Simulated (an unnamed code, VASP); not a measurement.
## Ba2Zr3Al8O8 in VASP and in the unnamed code

```
CELL_PARAMETERS angstrom
4.20287 0.00000 0.00000
0.00000 4.20287 0.00000
0.00000 0.00000 28.07253
ATOMIC_POSITIONS crystal
Zr 0.50000 0.50000 0.22146
Zr 0.50000 0.50000 0.36813
Zr 0.50000 0.50000 0.51674
O 0.00000 0.50000 0.22012
O 0.50000 0.00000 0.22012
O 0.50000 0.50000 0.29211
O 0.00000 0.50000 0.36807
O 0.50000 0.00000 0.36807
O 0.50000 0.50000 0.44227
O 0.00000 0.50000 0.51624
O 0.50000 0.00000 0.51624
Ba 0.00000 0.00000 0.28888
Ba 0.00000 0.00000 0.44131
Al 0.50000 0.00000 0.58512
Al 0.00000 0.50000 0.58512
Al 0.00000 0.00000 0.64620
Al 0.50000 0.50000 0.64474
Al 0.50000 0.00000 0.70836
Al 0.00000 0.50000 0.70836
Al 0.00000 0.00000 0.77492
Al 0.50000 0.50000 0.77491
```

Alike in both runs: functional PBE; dispersion D3(BJ); k mesh 8 × 8 × 1; occupations methfessel-paxton of order 1, width 0.1 eV; no spin polarisation.

The unnamed code relaxed the structure, and its values are those at the end. VASP's run is a single point on that final structure, the one shown.

```csv
,VASP,unnamed code
version,VASP 6.6.1,unnamed code
potentials or method,"VASP PAW PBE potentials, release 64 (Zr_sv, O, Ba_sv, Al)","scalar-relativistic, plane waves, PAW"
plane-wave cutoff (eV),520,420
valence electrons in the cell,128,128
```

VASP gave:

* gap on the k mesh at the Fermi level (eV): none
* rms of the force components (eV/Å): 0.021

Question: What did the unnamed code give for the same quantities?

Answer: gap on the k mesh at the Fermi level (eV): none; rms of the force components (eV/Å): 0.002.

A gap of «none» marks a metal or a gap that the smearing closes. The unnamed code's warnings: vacuum below fermi, vacuum density over bound, xc potential rough in thin density.

Neither program's run includes spin-orbit coupling.

Cost of the runs:

- unnamed code: 136 s of wall time on 6 threads of an Arm Neoverse V1, started by `dft run input.yaml --threads 6 --pin off --max-ram 17408MiB --backend cpu --events-out ev --progress --plain --runs-dir out`.

Each time is that of a single run on a host shared with other jobs, which can slow it. The unnamed code's time covers its whole relaxation, of 5 steps. The unnamed code was a development build. These times show the scale of the cost.
